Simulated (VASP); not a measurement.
Here is a VASP 6.6.1 calculation.

Contents of INCAR:

```
SYSTEM = BAs
PREC = Accurate
ENCUT = 500
EDIFF = 1E-7
ISMEAR = 0
SIGMA = 0.01
LREAL = .False.
LASPH = .True.
NELM = 120
ALGO = Normal
ISIF = 3
LWAVE = .False.
LCHARG = .False.
GGA = PE
IBRION = 2
NSW = 80
EDIFFG = -0.001
GGA_COMPAT = .False.
NELMIN = 4
```

The input KPOINTS:

```
Automatic mesh
0
Gamma
  12 12 12
  0 0 0
```

Contents of POSCAR:

```
BAs
1.0
    0.0000000000      2.4045499483      2.4045499483
    2.4045499483      0.0000000000      2.4045499483
    2.4045499483      2.4045499483      0.0000000000
B As
1 1
Direct
    0.0000000000      0.0000000000      0.0000000000
    0.2500000000      0.2500000000      0.2500000000
```

Potentials or basis: VASP PAW PBE potentials, release 64 (B, As).

Run with:

```bash
$ cat potpaw_PBE.64/B/POTCAR potpaw_PBE.64/As/POTCAR > POTCAR
$ mpirun -np 1 vasp_std > vasp.out
```

Q: What does it give for the space group after relaxing (to 0.1 Å)?

A: F-43m (No. 216).

Q: What does it give for the relaxed volume?

A: 13.97 Å³/atom.

Q: Estimate the relaxed cell.

A: a = 3.406 Å, b = 3.406 Å, c = 3.406 Å, α = 60.00°, β = 60.00°, γ = 60.00°.

Final structure:
```
B As
1.0
     0.00000    2.40830    2.40830
     2.40830    0.00000    2.40830
     2.40830    2.40830    0.00000
B As
1 1
Direct
  0.00000 0.00000 0.00000
  0.25000 0.25000 0.25000
```

PBE usually gives volumes a little too large and moduli too small. Zero-point motion and thermal expansion aren't in these numbers.

The PBE cell relaxation behind this (2 atoms in its input) took 62 s of wall time on one MPI rank of Intel Xeon 8481C. The host was shared with other jobs, which can slow a run.
